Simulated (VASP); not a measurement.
# Pd (P6/mmm) in VASP: further runs

Pd is run at these levels: RPBE; tasks: single point.

All numbers are computed with VASP 6.6.1; they aren't measurements. Logs are shortened: lines on timing, memory, paths and dates and some standing lists are left out, and cuts for length are marked.

### Step 1. The cell of the first run

The structure is hexagonal, space group P6/mmm (No. 191). Conventional cell: a = 4.548 Å, b = 4.548 Å, c = 2.707 Å, α = 90.00°, β = 90.00°, γ = 120.00°. Pd (site symmetry 6/mmm) has 14 Pd at 2.71 to 2.95 Å within 3.6 Å. Within 3.5 Å of Pd (site symmetry -6m2) lie 11 Pd at 2.63 to 2.95 Å.

This isn't the form of Pd at room conditions, which is fcc.

### Step 2. Single point, RPBE

INCAR reads:

```
SYSTEM = Pd
PREC = Accurate ; ENCUT = 520
EDIFF = 1E-6 ; ISMEAR = -1
SIGMA = 0.1 ; LREAL = .False.
LASPH = .True. ; NELM = 80
ALGO = Normal ; ISIF = 2
LWAVE = .False. ; LCHARG = .False.
GGA = RP ; NBANDS = 22
```

KPOINTS reads:

```
regular mesh
0
Gamma
  8 8 12
  0 0 0
```

POSCAR reads:

```
Pd
1.0
    4.5483918788      0.0000000000      0.0000000000
   -2.2741959394      3.9390229134      0.0000000000
    0.0000000000      0.0000000000      2.7068388309
Pd
3
Direct
    0.0000000000      0.0000000000      1.0000000000
    0.3333333333      0.6666666667      0.5000000000
    0.6666666667      0.3333333333      0.5000000000
```

Potentials or basis: VASP PAW PBE potentials, release 64 (Pd).

The run is started by

```
$ cat potpaw_PBE.64/Pd/POTCAR > POTCAR
$ mpirun -np 1 vasp_std > vasp.out
```

OUTCAR:

```text
SYSTEM = Pd
   PREC = Accurate
   ENCUT = 520
   EDIFF = 1E-6
   ISMEAR = -1
   LREAL = .False.
   LASPH = .True.
   NELM = 80
   ISIF = 2
   GGA = RP

 ion  position               nearest neighbor table
   1  0.000  0.000  0.000-   2 2.95   3 2.95   2 2.95   3 2.95   2 2.95   2 2.95   3 2.95   3 2.95
                             3 2.95   3 2.95   2 2.95   2 2.95
   2  0.333  0.667  0.500-   3 2.63   3 2.63   3 2.63   1 2.95   1 2.95   1 2.95   1 2.95   1 2.95
                             1 2.95
   3  0.667  0.333  0.500-   2 2.63   2 2.63   2 2.63   1 2.95   1 2.95   1 2.95   1 2.95   1 2.95
                             1 2.95

  LATTYP: Found a hexagonal cell.
 ALAT       =     4.5483918788
 C/A-ratio  =     0.5951199683

  Lattice vectors:

 A1 = (   4.5483918788,   0.0000000000,   0.0000000000)
 A2 = (  -2.2741959394,   3.9390229134,   0.0000000000)
 A3 = (   0.0000000000,   0.0000000000,   2.7068388309)

Analysis of symmetry for initial positions (statically):
=====================================================================
 Subroutine PRICEL returns:
 Original cell was already a primitive cell.

 Routine SETGRP: Setting up the symmetry group for a
 hexagonal supercell.

 Subroutine GETGRP returns: Found 24 space group operations
 (whereof 24 operations were pure point group operations)
 out of a pool of 24 trial point group operations.

The static configuration has the point symmetry D_6h.

Analysis of symmetry for dynamics (positions and initial velocities):
=====================================================================
 Subroutine PRICEL returns:
 Original cell was already a primitive cell.

 Routine SETGRP: Setting up the symmetry group for a
 hexagonal supercell.

 Subroutine GETGRP returns: Found 24 space group operations
 (whereof 24 operations were pure point group operations)
 out of a pool of 24 trial point group operations.

The dynamic configuration has the point symmetry D_6h.

 Subroutine INISYM returns: Found 24 space group operations
 (whereof 24 operations are pure point group operations),
 and found     1 'primitive' translations

----------------------------------------------------------------------------------------

                                     Primitive cell

  volume of cell :      48.4963

  direct lattice vectors                    reciprocal lattice vectors
     4.548391879  0.000000000  0.000000000     0.219857925  0.126935032  0.000000000
    -2.274195939  3.939022913  0.000000000     0.000000000  0.253870064  0.000000000
     0.000000000  0.000000000  2.706838831     0.000000000  0.000000000  0.369434629

  length of vectors
     4.548391879  4.548391879  2.706838831     0.253870064  0.253870064  0.369434629

  position of ions in fractional coordinates (direct lattice)
     0.000000000  0.000000000  0.000000000
     0.333333333  0.666666667  0.500000000
     0.666666667  0.333333333  0.500000000

  ion indices of the primitive-cell ions
   primitive index   ion index
                 1           1
                 2           2
                 3           3

----------------------------------------------------------------------------------------

 KPOINTS: regular mesh

Automatic generation of k-mesh.
 Grid dimensions read from file:
 generate k-points for:    8    8   12

 Generating k-lattice:

  Cartesian coordinates                     Fractional coordinates (reciprocal lattice)
     0.027482241  0.015866879  0.000000000     0.125000000  0.000000000  0.000000000
     0.000000000  0.031733758  0.000000000     0.000000000  0.125000000  0.000000000
     0.000000000  0.000000000  0.030786219     0.000000000  0.000000000  0.083333333

  Length of vectors
     0.031733758  0.031733758  0.030786219

  Shift w.r.t. Gamma in fractional coordinates (k-lattice)
     0.000000000  0.000000000  0.000000000

 Subroutine IBZKPT returns following result:
 ===========================================

 Found     70 irreducible k-points:

 Following reciprocal coordinates:
            Coordinates               Weight
  0.000000  0.000000  0.000000      1.000000
  0.125000 -0.000000  0.000000      6.000000
  0.250000 -0.000000  0.000000      6.000000
  0.375000 -0.000000  0.000000      6.000000
  0.500000 -0.000000  0.000000      3.000000
  0.125000  0.125000  0.000000      6.000000
[... 16 lines left out ...]
  0.250000 -0.000000  0.166667     12.000000
  0.375000 -0.000000  0.166667     12.000000
 [... further k-points ...]
   k-points           NKPTS =     70   k-points in BZ     NKDIM =     70   number of bands    NBANDS=     22
   number of dos      NEDOS =    301   number of ions     NIONS =      3
   total plane-waves  NPLWV =  25920
   dimension x,y,z NGX =    36 NGY =   36 NGZ =   20
   dimension x,y,z NGXF=    72 NGYF=   72 NGZF=   40
   ions per type =               3
   NGX,Y,Z   is equivalent  to a cutoff of  13.16, 13.16, 12.28 a.u.
   NGXF,Y,Z  is equivalent  to a cutoff of  26.32, 26.32, 24.57 a.u.
[... 69 lines left out ...]
      3       5.2387      2.00000
      4       5.5998      2.00000
      5       5.5998      2.00000
      6       5.6079      2.00000
[... 14 lines left out ...]
     21      16.1915      0.00000
     22      16.4825      0.00000

 k-point     2 :       0.1250   -0.0000    0.0000
  band No.  band energies     occupation
      1       2.2108      2.00000
      2       3.9536      2.00000
      3       4.9984      2.00000
      4       5.1928      2.00000
      5       5.2602      2.00000
      6       5.5709      2.00000
[... 14 lines left out ...]
     21      17.4526      0.00000
     22      18.3228      0.00000

 k-point     3 :       0.2500   -0.0000    0.0000
  band No.  band energies     occupation
      1       2.7239      2.00000
      2       4.0621      2.00000
      3       4.4854      2.00000
      4       4.9883      2.00000
      5       5.0779      2.00000
      6       5.4532      2.00000
[... 14 lines left out ...]
     21      19.3666      0.00000
     22      20.7868      0.00000

 k-point     4 :       0.3750   -0.0000    0.0000
  band No.  band energies     occupation
      1       3.4426      2.00000
      2       3.9189      2.00000
      3       4.4366      2.00000
      4       4.7801      2.00000
      5       5.0379      2.00000
      6       5.2359      2.00000
[... 14 lines left out ...]
     21      21.2868      0.00000
     22      22.8688      0.00000

 k-point     5 :       0.5000   -0.0000    0.0000
  band No.  band energies     occupation
      1       3.7274      2.00000
      2       4.1675      2.00000
      3       4.2164      2.00000
      4       4.8667      2.00000
      5       4.9611      2.00000
      6       5.0487      2.00000
[... 14 lines left out ...]
     21      23.0904      0.00000
     22      23.0909      0.00000

 k-point     6 :       0.1250    0.1250    0.0000
  band No.  band energies     occupation
      1       2.5570      2.00000
      2       4.0413      2.00000
      3       4.7266      2.00000
      4       4.7740      2.00000
      5       5.1681      2.00000
      6       5.5662      2.00000
[... 14 lines left out ...]
     21      19.7344      0.00000
     22      19.7968      0.00000

 k-point     7 :       0.2500    0.1250    0.0000
  band No.  band energies     occupation
      1       3.1625      2.00000
      2       4.0330      2.00000
      3       4.4230      2.00000
      4       4.6261      2.00000
      5       5.0484      2.00000
      6       5.4528      2.00000
[... 324 lines left out ...]
      6       5.4004      2.00000
[... 14 lines left out ...]
     21      20.7349      0.00000
     22      24.7198      0.00000

 k-point    21 :       0.0000    0.0000    0.1667
  band No.  band energies     occupation
      1       2.6708      2.00000
      2       4.4635      2.00000
      3       5.1979      2.00000
      4       5.1979      2.00000
      5       5.3332      2.00000
      6       5.3332      2.00000
[... 14 lines left out ...]
     21      16.3855      0.00000
     22      16.6534      0.00000

 k-point    22 :       0.1250   -0.0000    0.1667
  band No.  band energies     occupation
      1       2.8363      2.00000
      2       4.5208      2.00000
      3       4.9173      2.00000
      4       5.0468      2.00000
      5       5.4007      2.00000
      6       5.5714      2.00000
[... 14 lines left out ...]
     21      18.0498      0.00000
     22      18.8719      0.00000

 k-point    23 :       0.2500   -0.0000    0.1667
  band No.  band energies     occupation
      1       3.3015      2.00000
      2       4.5296      2.00000
      3       4.6849      2.00000
      4       4.9695      2.00000
      5       5.3146      2.00000
      6       5.7672      2.00000
[... 14 lines left out ...]
     21      19.8954      0.00000
     22      20.6810      0.00000

 k-point    24 :       0.3750   -0.0000    0.1667
  band No.  band energies     occupation
      1       3.9554      2.00000
      2       4.2404      2.00000
      3       4.9005      2.00000
      4       4.9863      2.00000
      5       5.1212      2.00000
      6       5.6222      2.00000
[... 14 lines left out ...]
     21      21.7827      0.00000
     22      21.7884      0.00000

 [... further k-points ...]
[... 5 lines left out ...]
  --------------------------------------------------------------------------------------
  -------------------------------------------------------------------------------------
  Total       -0.0946677     -0.0946677     -0.0793290      0.0000000     -0.0000000      0.0000000
  in kB       -3.1275451     -3.1275451     -2.6207992      0.0000000     -0.0000000      0.0000000
  external PRESSURE =      -2.9586298 kB  Pullay stress =       0.0000000 kB

 VOLUME and BASIS-vectors are now :
 -----------------------------------------------------------------------------
  energy-cutoff  :      520.00
  volume of cell :       48.50
      direct lattice vectors                 reciprocal lattice vectors
     4.548391879  0.000000000  0.000000000     0.219857925  0.126935032  0.000000000
    -2.274195939  3.939022913  0.000000000     0.000000000  0.253870064  0.000000000
     0.000000000  0.000000000  2.706838831     0.000000000  0.000000000  0.369434629

 POSITION                                       TOTAL-FORCE (eV/Angst)
 -----------------------------------------------------------------------------------
      0.00000      0.00000      0.00000        -0.000000      0.000000     -0.000000
     -0.00000      2.62602      1.35342        -0.000000      0.000000      0.000000
      2.27420      1.31301      1.35342         0.000000      0.000000     -0.000000
 -----------------------------------------------------------------------------------
    total drift:                                0.000000      0.000000     -0.000000

  FREE ENERGIE OF THE ION-ELECTRON SYSTEM (eV)
  ---------------------------------------------------
  free  energy   TOTEN  =       -13.6924694786 eV

  energy  without entropy=      -13.5064421784  energy(sigma->0) =      -13.59945583
```

It took 22 s on 1 thread of Intel Xeon 6975P-C (Granite Rapids), shared host; peak memory 0.2 GiB.

Results:

| Quantity | Value |
| --- | --- |
| Free energy | -13.6925 eV |
| Pressure | -0.3 GPa |
| Band gap on the k mesh | zero (bands 15 and 16 overlap by 0.85 eV) |

Levels at points of the mesh, in eV from the Fermi level:
| k point | band 11 | band 12 | band 13 | band 14 | band 15 | band 16 | band 17 | band 18 | band 19 | band 20 |
| --- | --- | --- | --- | --- | --- | --- | --- | --- | --- | --- |
| (0.00, 0.00, 0.00) | -1.42 | -1.42 | -1.29 | -1.29 | 0.08 | 0.08 | 7.14 | 7.14 | 7.15 | 7.15 |
| (0.50, 0.00, 0.00) | -1.16 | -0.47 | -0.35 | -0.34 | -0.26 | -0.05 | 0.14 | 1.46 | 7.02 | 14.42 |
| (0.00, 0.00, 0.50) | -0.45 | -0.45 | -0.20 | -0.20 | 0.61 | 2.28 | 3.02 | 9.15 | 9.80 | 9.80 |
| (0.50, 0.00, 0.50) | -0.72 | -0.63 | -0.40 | 0.08 | 0.35 | 2.94 | 3.13 | 6.21 | 6.61 | 9.06 |

Caveat: the PAW data sets were made with another functional, which shifts forces and pressure a little.

### Step 3. Single point, RPBE (14.23 Å³/atom)

This run uses another cell than the first one, of 14.23 Å³/atom.

INCAR reads:

```
SYSTEM = Pd
  ALGO = Normal
  EDIFF = 1E-7
  ENCUT = 520
  GGA = RP
  ISIF = 2
  ISMEAR = -1
  LASPH = .TRUE.
  LCHARG = .FALSE.
  LREAL = .FALSE.
  LWAVE = .FALSE.
  NBANDS = 22
  NELM = 60
  PREC = Accurate
  SIGMA = 0.1
```

KPOINTS reads:

```
k-points
0
G
  9 9 13
  0 0 0
```

POSCAR reads:

```
Pd
1.0
    4.3586510331      0.0000000000      0.0000000000
   -2.1793255166      3.7747025209      0.0000000000
    0.0000000000      0.0000000000      2.5939202649
Pd
3
Direct
    0.0000000000      0.0000000000      1.0000000000
    0.3333333333      0.6666666667      0.5000000000
    0.6666666667      0.3333333333      0.5000000000
```

Potentials or basis: VASP PAW PBE potentials, release 64 (Pd).

The run is started by

```
$ cat potpaw_PBE.64/Pd/POTCAR > POTCAR
$ mpirun -np 1 vasp_std > vasp.out
```

Wall time 23 s (1 thread of Intel Xeon 6975P-C (Granite Rapids), shared host); peak memory 0.19 GiB.

Results (log left out):

```yaml
Free_energy: -13.2942 eV
Pressure: 24.9 GPa
Band_gap_on_the_k_mesh: zero (bands 15 and 16 overlap by 0.97 eV)
```

Stress tensor (GPa, compression positive):
```
24.86  0.00  0.00
 0.00 24.86  0.00
 0.00  0.00 25.11
```

Levels at points of the mesh, in eV from the Fermi level:
| k point | band 11 | band 12 | band 13 | band 14 | band 15 | band 16 | band 17 | band 18 | band 19 | band 20 |
| --- | --- | --- | --- | --- | --- | --- | --- | --- | --- | --- |
| (0.00, 0.00, 0.00) | -1.73 | -1.73 | -1.60 | -1.60 | 0.14 | 0.14 | 7.79 | 7.79 | 7.79 | 7.79 |

Caveat: the cell stands under pressure; the PAW data sets were made with another functional, which shifts forces and pressure a little.

### Step 4. Single point, RPBE (14.87 Å³/atom)

This run uses another cell than the first one, of 14.87 Å³/atom.

INCAR reads:

```
ALGO = Normal ; EDIFF = 1E-7
ENCUT = 520 ; GGA = RP
ISIF = 2 ; ISMEAR = -1
LASPH = True ; LCHARG = True
LELF = True ; LREAL = False
LVHAR = True ; LWAVE = False
NBANDS = 22 ; NELM = 60
PREC = Accurate ; SIGMA = 0.1
```

KPOINTS reads:

```
k-points
0
Gamma
  9 9 13
```

POSCAR reads:

```
Pd
1.0
    4.4237151186      0.0000000000      0.0000000000
   -2.2118575593      3.8310496718      0.0000000000
    0.0000000000      0.0000000000      2.6326412013
Pd
3
Direct
    0.0000000000      0.0000000000      1.0000000000
    0.3333333333      0.6666666667      0.5000000000
    0.6666666667      0.3333333333      0.5000000000
```

The run is started by

```
$ cat potpaw_PBE.64/Pd/POTCAR > POTCAR
$ mpirun -np 1 vasp_std > vasp.out
```

Wall time 28 s (1 thread of Intel Xeon 6975P-C (Granite Rapids), shared host); peak memory 0.2 GiB.

Results (log left out):

* Free energy: -13.5300 eV
* Pressure: 14.3 GPa
* Band gap on the k mesh: zero (bands 15 and 16 overlap by 0.90 eV)

Stress tensor (GPa, compression positive):
```
14.21  0.00  0.00
 0.00 14.21  0.00
 0.00  0.00 14.46
```

Levels at points of the mesh, in eV from the Fermi level:
```
           k point  band 12  band 13  band 14  band 15  band 16  band 17  band 18  band 19
(0.00, 0.00, 0.00)    -1.61    -1.48    -1.48     0.12     0.12     7.55     7.55     7.55
```

Caveat: the cell stands under pressure; the PAW data sets were made with another functional, which shifts forces and pressure a little.

### Step 5. Single point, RPBE (15.52 Å³/atom)

This run uses another cell than the first one, of 15.52 Å³/atom.

INCAR reads:

```
SYSTEM = Pd
ALGO     = Normal         ! electronic algorithm
EDIFF    = 1E-7           ! SCF threshold, eV
ENCUT    = 520            ! plane-wave cutoff, eV
GGA      = RP             ! functional
ISIF     = 2              ! what is computed and relaxed
ISMEAR   = -1             ! smearing method
LASPH    = .TRUE.         ! aspherical terms in the spheres
LCHARG   = .FALSE.        ! write CHGCAR
LREAL    = .FALSE.        ! projectors in reciprocal space
LWAVE    = .FALSE.        ! write WAVECAR
NBANDS   = 22             ! bands
NELM     = 80             ! most SCF steps
PREC     = Accurate       ! precision mode
SIGMA    = 0.1            ! smearing width, eV
```

KPOINTS reads:

```
k-points
0
G
  9 9 13
  0 0 0
```

POSCAR reads:

```
Pd
1.0
    4.4869195881      0.0000000000      0.0000000000
   -2.2434597941      3.8857863480      0.0000000000
    0.0000000000      0.0000000000      2.6702554432
Pd
3
Direct
    0.0000000000      0.0000000000      1.0000000000
    0.3333333333      0.6666666667      0.5000000000
    0.6666666667      0.3333333333      0.5000000000
```

The run is started by

```
$ cat potpaw_PBE.64/Pd/POTCAR > POTCAR
$ mpirun -np 1 vasp_std > vasp.out
```

Wall time 27 s (1 thread of Intel Xeon 6975P-C (Granite Rapids), shared host); peak memory 0.21 GiB.

Results (log left out):

- Free energy: -13.6524 eV
- Pressure: 6.1 GPa
- Band gap on the k mesh: zero (bands 15 and 16 overlap by 0.83 eV)

Stress tensor (GPa, compression positive):
```
6.04 0.00 0.00
0.00 6.04 0.00
0.00 0.00 6.27
```

Levels at points of the mesh, in eV from the Fermi level:
```tsv
k point	band 11	band 12	band 13	band 14	band 15	band 16	band 17	band 18	band 19	band 20
(0.00, 0.00, 0.00)	-1.51	-1.51	-1.38	-1.38	0.10	0.10	7.33	7.33	7.34	7.34
```

Caveat: the cell stands under pressure; the PAW data sets were made with another functional, which shifts forces and pressure a little.

### Step 6. Summary

```tsv
cell	k mesh	gap on the mesh (eV)	pressure (GPa)
a = 4.548, b = 4.548, c = 2.707 Å, angles 90.0, 90.0, 120.0°, 3 atoms	8 × 8 × 12	none	-0.3
a = 4.359, b = 4.359, c = 2.594 Å, angles 90.0, 90.0, 120.0°, 3 atoms	9 × 9 × 13	none	24.9
a = 4.424, b = 4.424, c = 2.633 Å, angles 90.0, 90.0, 120.0°, 3 atoms	9 × 9 × 13	none	14.3
a = 4.487, b = 4.487, c = 2.670 Å, angles 90.0, 90.0, 120.0°, 3 atoms	9 × 9 × 13	none	6.1
```

Alike in all rows: task single point; level RPBE; potentials or basis VASP PAW PBE potentials, release 64 (Pd); no spin polarisation; cutoff (eV) 520; smearing fermi-dirac 0.1 eV.

Caveats: the PAW data sets were made with another functional, which shifts forces and pressure a little; the cell stands under pressure (at least some runs).

Total energies depend on the potentials used, so only differences within one code and one set of settings carry meaning.
